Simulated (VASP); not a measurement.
# N (Cmcm) in VASP: notebook

Runs on N. Level: r2SCAN. Tasks: single point.

Program: VASP 6.6.1. These are calculated values, not measurements. Logs are shortened: lines on timing, memory, paths and dates and some standing lists are left out, and cuts for length are marked.

## 1. The cell of the first run

It takes space group Cmcm (No. 63, orthorhombic). The conventional cell has a = 3.629 Å, b = 6.286 Å, c = 5.890 Å, α = 90.00°, β = 90.00°, γ = 90.00°. Within 4.7 Å of N (site symmetry m2m) lie 12 N at 3.56 to 3.73 Å.

## 2. Single point, r2SCAN, collinear spin, ferromagnetic start (+0.000) A along y and z)

File POSCAR:

```
N
1.0
    3.6290016496      0.0000000000      0.0000000000
   -1.8145008248      3.1428076190      0.0000000000
    0.0000000000      0.0000000000      5.8900000000
N
2
Direct
    0.3015146501      0.6030293003      0.2500000000
    0.6666666667      0.3333333333      0.7500000000
```

File INCAR.step1:

```
PREC = Accurate ; ENCUT = 520
ISMEAR = 0 ; SIGMA = 0.05
LREAL = False ; LASPH = True
NELM = 150 ; ISPIN = 2
MAGMOM = 3.2 3.2 ; NBANDS = 16
GGA = PE ; ALGO = Normal
EDIFF = 1E-4 ; LWAVE = True
LCHARG = False
```

File INCAR.step2:

```
PREC = Accurate ; ENCUT = 520
EDIFF = 1E-7 ; ISMEAR = 0
SIGMA = 0.05 ; LREAL = False
LASPH = True ; NELM = 150
ALGO = Normal ; ISIF = 2
LWAVE = False ; LCHARG = True
ISPIN = 2 ; MAGMOM = 3.2 3.2
LORBIT = 11 ; METAGGA = R2SCAN
LMIXTAU = True ; LELF = True
LVHAR = True ; NBANDS = 16
ISTART = 1
```

File KPOINTS:

```
Automatic mesh
0
Gamma
  6 6 4
```

Potentials or basis: VASP PAW PBE potentials, release 64 (N).

Command:

```bash
$ cat potpaw_PBE.64/N/POTCAR > POTCAR
$ cp INCAR.step1 INCAR
$ mpirun -np 1 vasp_std > vasp.out
$ cp INCAR.step2 INCAR
$ mpirun -np 1 vasp_std > vasp.out
```

OUTCAR:

```text
PREC = Accurate
   ENCUT = 520
   EDIFF = 1E-7
   ISMEAR = 0
   LREAL = False
   LASPH = True
   NELM = 150
   ISIF = 2
   ISPIN = 2
   LORBIT = 11
   METAGGA = R2SCAN
   ISTART = 1

 ion  position               nearest neighbor table
   1  0.302  0.603  0.250-
   2  0.667  0.333  0.750-

  LATTYP: Found a hexagonal cell.
 ALAT       =     3.6290016496
 C/A-ratio  =     1.6230359114

  Lattice vectors:

 A1 = (   3.6290016496,   0.0000000000,   0.0000000000)
 A2 = (  -1.8145008248,   3.1428076190,   0.0000000000)
 A3 = (   0.0000000000,   0.0000000000,   5.8900000000)

Analysis of symmetry for initial positions (statically):
=====================================================================
 Subroutine PRICEL returns:
 Original cell was already a primitive cell.

 Routine SETGRP: Setting up the symmetry group for a
 hexagonal supercell.

 Subroutine GETGRP returns: Found  8 space group operations
 (whereof  2 operations were pure point group operations)
 out of a pool of 24 trial point group operations.

The static configuration has the point symmetry C_1h.
 The point group associated with its full space group is D_2h.

Analysis of symmetry for dynamics (positions and initial velocities):
=====================================================================
 Subroutine PRICEL returns:
 Original cell was already a primitive cell.

 Routine SETGRP: Setting up the symmetry group for a
 hexagonal supercell.

 Subroutine GETGRP returns: Found  8 space group operations
 (whereof  2 operations were pure point group operations)
 out of a pool of 24 trial point group operations.

The dynamic configuration has the point symmetry C_1h.
 The point group associated with its full space group is D_2h.

Analysis of structural, dynamic, and magnetic symmetry:
=====================================================================
 Subroutine PRICEL returns:
 Original cell was already a primitive cell.

 Routine SETGRP: Setting up the symmetry group for a
 hexagonal supercell.

 Subroutine GETGRP returns: Found  8 space group operations
 (whereof  2 operations were pure point group operations)
 out of a pool of 24 trial point group operations.

The overall configuration has the point symmetry C_1h.
 The point group associated with its full space group is D_2h.

 Subroutine INISYM returns: Found  8 space group operations
 (whereof  2 operations are pure point group operations),
 and found     1 'primitive' translations

----------------------------------------------------------------------------------------

                                     Primitive cell

  volume of cell :      67.1769

  direct lattice vectors                    reciprocal lattice vectors
     3.629001650  0.000000000  0.000000000     0.275557880  0.159093416  0.000000000
    -1.814500825  3.142807619  0.000000000     0.000000000  0.318186832  0.000000000
     0.000000000  0.000000000  5.890000000     0.000000000  0.000000000  0.169779287

  length of vectors
     3.629001650  3.629001650  5.890000000     0.318186832  0.318186832  0.169779287

  position of ions in fractional coordinates (direct lattice)
     0.301514650  0.603029300  0.250000000
     0.666666667  0.333333333  0.750000000

  ion indices of the primitive-cell ions
   primitive index   ion index
                 1           1
                 2           2

----------------------------------------------------------------------------------------

 KPOINTS: Automatic mesh

Automatic generation of k-mesh.
 Grid dimensions read from file:
 generate k-points for:    6    6    4

 Generating k-lattice:

  Cartesian coordinates                     Fractional coordinates (reciprocal lattice)
     0.045926313  0.026515569  0.000000000     0.166666667  0.000000000  0.000000000
     0.000000000  0.053031139  0.000000000     0.000000000  0.166666667  0.000000000
     0.000000000  0.000000000  0.042444822     0.000000000  0.000000000  0.250000000

  Length of vectors
     0.053031139  0.053031139  0.042444822

  Shift w.r.t. Gamma in fractional coordinates (k-lattice)
     0.000000000  0.000000000  0.000000000

 Subroutine IBZKPT returns following result:
 ===========================================

 Found     39 irreducible k-points:

 Following reciprocal coordinates:
            Coordinates               Weight
  0.000000  0.000000  0.000000      1.000000
  0.166667  0.000000  0.000000      4.000000
  0.000000  0.166667  0.000000      2.000000
  0.333333  0.000000  0.000000      4.000000
  0.000000  0.333333  0.000000      2.000000
  0.500000  0.000000  0.000000      2.000000
[... 16 lines left out ...]
  0.333333  0.166667  0.250000      8.000000
 -0.166667  0.500000  0.250000      8.000000
 [... further k-points ...]
   k-points           NKPTS =     39   k-points in BZ     NKDIM =     39   number of bands    NBANDS=     16
   number of dos      NEDOS =    301   number of ions     NIONS =      2
   total plane-waves  NPLWV =  37632
   dimension x,y,z NGX =    28 NGY =   28 NGZ =   48
   dimension x,y,z NGXF=    56 NGYF=   56 NGZF=   96
   ions per type =               2
   NGX,Y,Z   is equivalent  to a cutoff of  12.83, 12.83, 13.55 a.u.
   NGXF,Y,Z  is equivalent  to a cutoff of  25.65, 25.65, 27.10 a.u.
 SYSTEM =  unknown system
   PREC   = accura    normal or accurate (medium, high low for compatibility)
   ISTART =      1    job   : 0-new  1-cont  2-samecut
   ICHARG =      0    charge: 1-file 2-atom 10-const
   ISPIN  =      2    spin polarized calculation?
   LNONCOLLINEAR =      F non collinear calculations
   LSORBIT =      F    spin-orbit coupling
   LASPH  =      T    aspherical Exc in radial PAW
   ENCUT  =  520.0 eV  38.22 Ry    6.18 a.u.   6.75  6.75 10.95*2*pi/ulx,y,z
   NELM   =    150;   NELMIN=  2; NELMDL=  0     # of ELM steps
   EDIFF  = 0.1E-06   stopping-criterion for ELM
   LREAL  =      F    real-space projection
   EDIFFG = 0.1E-05   stopping-criterion for IOM
   NSW    =      0    number of steps for IOM
   IBRION =     -1    ionic relax: 0-MD 1-quasi-New 2-CG
   NFREE  =      0    steps in history (QN), initial steepest desc. (CG)
   ISIF   =      2    stress and relaxation
   ISYM   =      2    0-nonsym 1-usesym 2-fastsym
   POTIM  = 0.5000    time-step for ionic-motion
   TEBEG  =    0.0;   TEEND  =   0.0 temperature during run
   PSTRESS=    0.0 pullay stress
   NELECT =      10.0000    total number of electrons
   NUPDOWN=      -1.0000    fix difference up-down
   EMIN   =  10.00;   EMAX   =-10.00  energy-range for DOS
   EFERMI =   0.00;   METHOD = LEGACY
   ISMEAR =     0;   SIGMA  =   0.05  broadening in eV -4-tet -1-fermi 0-gaus
   EFERMI_NEDOS =   21; number of points for ismear=-14 and -15
   IALGO  =     38    algorithm
   IMIX   =      4    mixing-type and parameters
     AMIX     =   0.40;   BMIX     =  1.00
     AMIX_MAG =   1.60;   BMIX_MAG =  1.00
  volume/ion in A,a.u.               =      33.59       226.67
  Fermi-wavevector in a.u.,A,eV,Ry     =   0.867630  1.639584 10.242227  0.752782
  Thomas-Fermi vector in A             =   1.986192
   LORBIT       =     11    0 simple, 1 ext, 2 COOP (PROOUT), +10 PAW based schemes
   METAGGA = R2SCAN    functional components
   LHFCALC =     F    Hartree Fock is set to
   AEXX    =    0.0000 exact exchange contribution
   IVDW    =     0    specifies the selected vdW correction
   LEPSILON=     F    determine dielectric tensor
   LRPA    =     F    only Hartree local field effects (RPA)
 spin polarized calculation
 Gauss-broadening in eV      SIGMA  =   0.05
  energy-cutoff  :      520.00
  volume of cell :       67.18
 maximum number of plane-waves:      1834
   NGX = 13   NGY = 13   NGZ = 21

 number of electron      10.0000000 magnetization       5.9999999

 Free energy of the ion-electron system (eV)
  ---------------------------------------------------
  ext. energy  EPLUGINS =         0.00000000
  ---------------------------------------------------
  free energy    TOTEN  =        -8.87323119 eV

  energy without entropy =       -8.87323119  energy(sigma->0) =       -8.87323119

 E-fermi :  -5.7236     XC(G=0):  -5.3211

 val. band max:       -5.9928553186   @ k =   0.0000   0.0000   0.0000
 cond. band min:      -2.0786802015   @ k =   0.0000   0.0000   0.0000
 fundamental gap:      3.9141751172
 Fermi energy:        -5.7235861649

 spin component 1

 k-point     1 :       0.0000    0.0000    0.0000
  band No.  band energies     occupation
      1     -19.2395      1.00000
      2     -18.9547      1.00000
      3      -7.2037      1.00000
      4      -6.1586      1.00000
      5      -6.1126      1.00000
      6      -6.0391      1.00000
[... 8 lines left out ...]
     15      14.2211      0.00000
     16      14.7449      0.00000
[... 419 lines left out ...]
 k-point    24 :      -0.1667    0.5000    0.2500
  band No.  band energies     occupation
      1     -18.9637      1.00000
      2     -18.8742      1.00000
      3      -7.0214      1.00000
      4      -6.8526      1.00000
      5      -6.5937      1.00000
      6      -6.4081      1.00000
[... 8 lines left out ...]
     15      11.2670      0.00000
     16      13.8820      0.00000

 [... further k-points ...]

 spin component 2

 k-point     1 :       0.0000    0.0000    0.0000
  band No.  band energies     occupation
      1     -13.2805      1.00000
      2     -12.7806      1.00000
      3      -2.0787      0.00000
      4      -0.1041      0.00000
      5      -0.0302      0.00000
      6       0.0916      0.00000
[... 8 lines left out ...]
     15      16.7935      0.00000
     16      17.4429      0.00000
[... 419 lines left out ...]
 k-point    24 :      -0.1667    0.5000    0.2500
  band No.  band energies     occupation
      1     -12.7943      1.00000
      2     -12.6418      1.00000
      3      -1.7649      0.00000
      4      -1.4334      0.00000
      5      -0.9291      0.00000
      6      -0.5889      0.00000
[... 8 lines left out ...]
     15      13.9325      0.00000
     16      16.6848      0.00000

 [... further k-points ...]

------------------------ aborting loop because EDIFF is reached ----------------------------------------

  FORCE on cell =-STRESS in cart. coord.  units (eV):
  Direction    XX          YY          ZZ          XY          YZ          ZX
  --------------------------------------------------------------------------------------
  -------------------------------------------------------------------------------------
  Total        0.0781743      0.0498831      0.0808236      0.0000000     -0.0000000      0.0000000
  in kB        1.8644643      1.1897174      1.9276522      0.0000000     -0.0000000      0.0000000
  external PRESSURE =       1.6606113 kB  Pullay stress =       0.0000000 kB

 VOLUME and BASIS-vectors are now :
 -----------------------------------------------------------------------------
  energy-cutoff  :      520.00
  volume of cell :       67.18
      direct lattice vectors                 reciprocal lattice vectors
     3.629001650  0.000000000  0.000000000     0.275557880  0.159093416  0.000000000
    -1.814500825  3.142807619  0.000000000     0.000000000  0.318186832  0.000000000
     0.000000000  0.000000000  5.890000000     0.000000000  0.000000000  0.169779287

 POSITION                                       TOTAL-FORCE (eV/Angst)
 -----------------------------------------------------------------------------------
     -0.00000      1.89521      1.47250         0.000000      0.007784      0.000000
      1.81450      1.04760      4.41750        -0.000000     -0.007784     -0.000000
 -----------------------------------------------------------------------------------
    total drift:                                0.000000      0.000006      0.000000

  FREE ENERGIE OF THE ION-ELECTRON SYSTEM (eV)
  ---------------------------------------------------
  free  energy   TOTEN  =        -8.8732311941 eV

  energy  without entropy=       -8.8732311941  energy(sigma->0) =       -8.87323119

 total charge

# of ion       s       p       d       tot
------------------------------------------
    1        1.359   1.940   0.000   3.299
    2        1.359   1.940   0.000   3.299
--------------------------------------------------
tot          2.718   3.880   0.000   6.598

 magnetization (x)

# of ion       s       p       d       tot
------------------------------------------
    1        0.050   1.940   0.000   1.990
    2        0.050   1.940   0.000   1.990
--------------------------------------------------
tot          0.101   3.880   0.000   3.981
```

Wall time 8.2 min (1 thread of AMD EPYC 7R13, shared host); peak memory 0.25 GiB.

Results:

- Free energy: -8.8732 eV
- Pressure: 0.2 GPa
- Largest force: 0.008 eV/Å
- Band gap on the k mesh: 3.91 eV
- Net moment: 6.00 μB per cell
- Site moments: N +1.99 μB
- Valence electrons inside the program's atomic spheres: N 3.30

Forces in eV/Å, atoms in the order of the input:
```
N    0.000  0.008  0.000
N    0.000 -0.008  0.000
```

Caveat: the cell differs from its parent crystal (+0.000) A along y and z); the nearest neighbours stand farther apart than a usual bond; the PAW data sets were made with another functional, which shifts forces and pressure a little. A k mesh can miss the band edges.

## 3. Single point, r2SCAN, collinear spin, ferromagnetic start (+0.000) A along y and z)

POSCAR: that of step 2 with these lines changed.

```diff
@@ -8,3 +8,3 @@
 Direct
-    0.3015146501      0.6030293003      0.2500000000
+    0.3651520165      0.7303040331      0.2500000000
     0.6666666667      0.3333333333      0.7500000000
```

File INCAR.step1:

```
SYSTEM = N
PREC = Accurate
ENCUT = 520
ISMEAR = 0
SIGMA = 0.05
LREAL = .FALSE.
LASPH = .TRUE.
NELM = 150
ISPIN = 2
MAGMOM = 3.2 3.2
NBANDS = 16
GGA = PE
ALGO = Normal
EDIFF = 1E-4
LWAVE = .TRUE.
LCHARG = .FALSE.
```

File INCAR.step2:

```
SYSTEM = N
PREC = Accurate
ENCUT = 520
EDIFF = 1E-6
ISMEAR = 0
SIGMA = 0.05
LREAL = .FALSE.
LASPH = .TRUE.
NELM = 150
ALGO = Normal
ISIF = 2
LWAVE = .FALSE.
LCHARG = .FALSE.
ISPIN = 2
MAGMOM = 3.2 3.2
LORBIT = 11
METAGGA = R2SCAN
LMIXTAU = .TRUE.
NBANDS = 16
ISTART = 1
```

File KPOINTS:

```
regular mesh
0
G
  6 6 4
  0 0 0
```

Potentials or basis: VASP PAW PBE potentials, release 64 (N).

Command:

```bash
$ cat potpaw_PBE.64/N/POTCAR > POTCAR
$ cp INCAR.step1 INCAR
$ mpirun -np 1 vasp_std > vasp.out
$ cp INCAR.step2 INCAR
$ mpirun -np 1 vasp_std > vasp.out
```

It took 6.6 min on 1 thread of AMD EPYC 7R13, shared host; peak memory 0.25 GiB.

Results (log left out):

* Free energy: -8.8730 eV
* Pressure: 0.2 GPa
* Largest force: 0.012 eV/Å
* Band gap on the k mesh: 3.92 eV
* Net moment: 6.00 μB per cell
* Site moments: N +1.99 μB
* Valence electrons inside the program's atomic spheres: N 3.30

Forces in eV/Å, atoms in the order of the input:
```
N    0.000 -0.012  0.000
N    0.000  0.012  0.000
```

Levels at points of the mesh, in eV from the valence-band top:
Spin up:
| k point | band 6 | band 7 | band 8 | band 9 | band 10 | band 11 |
| --- | --- | --- | --- | --- | --- | --- |
| (0.00, 0.00, 0.00) | -0.04 | 0.00 | 0.00 | 8.32 | 12.27 | 12.60 |
| (0.50, 0.00, 0.00) | -0.38 | -0.20 | -0.14 | 11.95 | 12.17 | 13.07 |
| (0.00, 0.50, 0.00) | -0.38 | -0.38 | -0.14 | 11.91 | 12.14 | 13.53 |
| (0.00, 0.00, 0.50) | -0.08 | -0.08 | -0.08 | 9.66 | 9.66 | 15.97 |
| (0.50, 0.00, 0.50) | -0.32 | -0.23 | -0.23 | 12.14 | 12.14 | 13.35 |
| (0.00, 0.50, 0.50) | -0.26 | -0.24 | -0.24 | 12.16 | 12.16 | 13.31 |
Spin down:
```tsv
k point	band 1	band 2	band 3	band 4	band 5
(0.00, 0.00, 0.00)	-7.29	-6.78	3.92	5.90	5.96
(0.50, 0.00, 0.00)	-6.82	-6.62	4.07	4.64	4.93
(0.00, 0.50, 0.00)	-6.75	-6.69	4.18	4.52	5.18
(0.00, 0.00, 0.50)	-7.05	-7.05	4.89	4.89	6.03
(0.50, 0.00, 0.50)	-6.72	-6.72	4.10	4.10	5.60
(0.00, 0.50, 0.50)	-6.72	-6.72	4.04	4.04	5.70
```

Caveat: the cell differs from its parent crystal (+0.000) A along y and z); the nearest neighbours stand farther apart than a usual bond; the PAW data sets were made with another functional, which shifts forces and pressure a little.
